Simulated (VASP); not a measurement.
# TiRuN2 (P3m1) in VASP: a series of runs, part 2 of 2

VASP 6.6.1.

### 3 Single point, r2SCAN

File POSCAR:

```
TiRuN2
1.0
    3.0898383595      0.0000000000      0.0000000000
   -1.5449191797      2.6758785129      0.0000000000
    0.0000000000      0.0000000000      5.2217245050
Ti Ru N
1 1 2
Direct
    0.0000000000      0.0000000000      0.9613258651
    0.3333333333      0.6666666667      0.4011775033
    0.3333333333      0.6666666667      0.7872498362
    0.6666666667      0.3333333333      0.2222467854
```

File INCAR.step1:

```
SYSTEM = TiRuN2
  PREC = Accurate
  ENCUT = 660
  ISMEAR = 0
  SIGMA = 0.1
  LREAL = .FALSE.
  LASPH = .TRUE.
  NELM = 120
  NBANDS = 26
  GGA = PE
  ALGO = Normal
  EDIFF = 1E-5
  LWAVE = .TRUE.
  LCHARG = .FALSE.
  GGA_COMPAT = .FALSE.
```

File INCAR.step2:

```
SYSTEM = TiRuN2
  PREC = Accurate
  ENCUT = 660
  EDIFF = 1E-6
  ISMEAR = 0
  SIGMA = 0.1
  LREAL = .FALSE.
  LASPH = .TRUE.
  NELM = 120
  ALGO = Normal
  ISIF = 2
  LWAVE = .FALSE.
  LCHARG = .FALSE.
  METAGGA = R2SCAN
  LMIXTAU = .TRUE.
  NBANDS = 26
  ISTART = 1
  GGA_COMPAT = .FALSE.
```

File KPOINTS:

```
regular mesh
0
G
  12 12 8
  0 0 0
```

Potentials or basis: VASP PAW PBE potentials, release 64 (Ti_sv, Ru_pv, N).

Command:

```bash
$ cat potpaw_PBE.64/Ti_sv/POTCAR potpaw_PBE.64/Ru_pv/POTCAR potpaw_PBE.64/N/POTCAR > POTCAR
$ cp INCAR.step1 INCAR
$ mpirun -np 1 vasp_std > vasp.out
$ cp INCAR.step2 INCAR
$ mpirun -np 1 vasp_std > vasp.out
```

OUTCAR:

```text
SYSTEM = TiRuN2
   PREC = Accurate
   ENCUT = 660
   EDIFF = 1E-6
   ISMEAR = 0
   LREAL = .FALSE.
   LASPH = .TRUE.
   NELM = 120
   ISIF = 2
   METAGGA = R2SCAN
   ISTART = 1

 ion  position               nearest neighbor table
   1  0.000  0.000  0.961-   3 2.00   3 2.00   3 2.00   4 2.24   4 2.24   4 2.24   2 2.91   2 2.91
                             2 2.91
   2  0.333  0.667  0.401-   4 2.01   4 2.01   4 2.01   3 2.02   1 2.91   1 2.91   1 2.91
   3  0.333  0.667  0.787-   1 2.00   1 2.00   1 2.00   2 2.02
   4  0.667  0.333  0.222-   2 2.01   2 2.01   2 2.01   1 2.24   1 2.24   1 2.24

  LATTYP: Found a hexagonal cell.
 ALAT       =     3.0898383595
 C/A-ratio  =     1.6899668842

  Lattice vectors:

 A1 = (   3.0898383595,   0.0000000000,   0.0000000000)
 A2 = (  -1.5449191797,   2.6758785129,   0.0000000000)
 A3 = (   0.0000000000,   0.0000000000,   5.2217245050)

Analysis of symmetry for initial positions (statically):
=====================================================================
 Subroutine PRICEL returns:
[... 173 lines left out ...]

  energy without entropy =      -59.67123761  energy(sigma->0) =      -59.67427172

 E-fermi :  10.1302     XC(G=0): -13.5027

 val. band max:       10.1185982238   @ k =  -0.1667   0.5000   0.1250
 cond. band min:      10.1308688612   @ k =   0.0000   0.0000   0.2500
 fundamental gap:      0.0122706374
 Fermi energy:        10.1301517377

 k-point     1 :       0.0000    0.0000    0.0000
  band No.  band energies     occupation
      1     -50.2574      2.00000
      2     -34.9668      2.00000
      3     -34.6466      2.00000
      4     -34.6466      2.00000
      5     -25.5493      2.00000
      6     -25.2928      2.00000
[... 685 lines left out ...]
     25      14.6161      0.00000
     26      15.2379      0.00000

 [... further k-points ...]

------------------------ aborting loop because EDIFF is reached ----------------------------------------

  FORCE on cell =-STRESS in cart. coord.  units (eV):
  Direction    XX          YY          ZZ          XY          YZ          ZX
  --------------------------------------------------------------------------------------
  -------------------------------------------------------------------------------------
  Total       -0.7679768     -0.7679768     -0.4002394     -0.0000000      0.0000000      0.0000000
  in kB      -28.4998512    -28.4998512    -14.8530058     -0.0000000      0.0000000      0.0000000
  external PRESSURE =     -23.9509027 kB  Pullay stress =       0.0000000 kB

 VOLUME and BASIS-vectors are now :
 -----------------------------------------------------------------------------
  energy-cutoff  :      660.00
  volume of cell :       43.17
      direct lattice vectors                 reciprocal lattice vectors
     3.089838359  0.000000000  0.000000000     0.323641525  0.186854522  0.000000000
    -1.544919180  2.675878513  0.000000000     0.000000000  0.373709044  0.000000000
     0.000000000  0.000000000  5.221724505     0.000000000  0.000000000  0.191507614

 POSITION                                       TOTAL-FORCE (eV/Angst)
 -----------------------------------------------------------------------------------
      0.00000      0.00000      5.01978        -0.000000      0.000000     -0.131951
     -0.00000      1.78392      2.09484         0.000000      0.000000      0.116794
     -0.00000      1.78392      4.11080        -0.000000      0.000000      0.133004
      1.54492      0.89196      1.16051         0.000000     -0.000000     -0.117848
 -----------------------------------------------------------------------------------
    total drift:                                0.000000     -0.000000     -0.001069

  FREE ENERGIE OF THE ION-ELECTRON SYSTEM (eV)
  ---------------------------------------------------
  free  energy   TOTEN  =       -59.6773058244 eV

  energy  without entropy=      -59.6712376142  energy(sigma->0) =      -59.67427172
```

OSZICAR.step1:

```text
N       E                     dE             d eps       ncg     rms          rms(c)
DAV:   1     0.445736767201E+03    0.44574E+03   -0.21553E+04  6812   0.188E+03
DAV:   2    -0.314324771947E+01   -0.44888E+03   -0.43154E+03  7064   0.521E+02
DAV:   3    -0.428587842951E+02   -0.39716E+02   -0.38506E+02  9522   0.148E+02
DAV:   4    -0.446878144958E+02   -0.18290E+01   -0.18133E+01  8734   0.278E+01
DAV:   5    -0.447278409284E+02   -0.40026E-01   -0.40003E-01  8950   0.403E+00    0.313E+01
DAV:   6    -0.373662544205E+02    0.73616E+01   -0.40096E+01  8508   0.620E+01    0.115E+01
DAV:   7    -0.362577376938E+02    0.11085E+01   -0.10465E+01  7398   0.302E+01    0.104E+01
DAV:   8    -0.362243397443E+02    0.33398E-01   -0.20514E+00  7180   0.122E+01    0.303E+00
DAV:   9    -0.361582930444E+02    0.66047E-01   -0.13276E+00  7450   0.785E+00    0.149E+00
DAV:  10    -0.361230238234E+02    0.35269E-01   -0.17204E-01  7306   0.315E+00    0.845E-01
DAV:  11    -0.361197621595E+02    0.32617E-02   -0.14616E-02  7538   0.110E+00    0.359E-01
DAV:  12    -0.361192383834E+02    0.52378E-03   -0.36716E-03  8466   0.561E-01    0.980E-02
DAV:  13    -0.361191912099E+02    0.47174E-04   -0.60029E-04  7972   0.186E-01    0.389E-02
DAV:  14    -0.361191996196E+02   -0.84097E-05   -0.60604E-05  7330   0.717E-02
   1 F= -.36119200E+02 E0= -.36116443E+02  d E =-.551381E-02
```

It took 13 min on 1 thread of Oxide Virtual Turin-like, shared host; peak memory 0.32 GiB.

Results:

* Free energy: -59.6773 eV
* Pressure: -2.4 GPa
* Largest force: 0.133 eV/Å
* Band gap on the k mesh: zero (bands 18 and 19 overlap by 0.67 eV)

Forces on the atoms (eV/Å):
```
Ti   0.000  0.000 -0.132
Ru   0.000  0.000  0.117
N    0.000  0.000  0.133
N    0.000  0.000 -0.118
```

Stress tensor (GPa, compression positive):
```
-2.85  0.00  0.00
 0.00 -2.85  0.00
 0.00  0.00 -1.49
```

Caveat: the PAW data sets were made with another functional, which shifts forces and pressure a little.
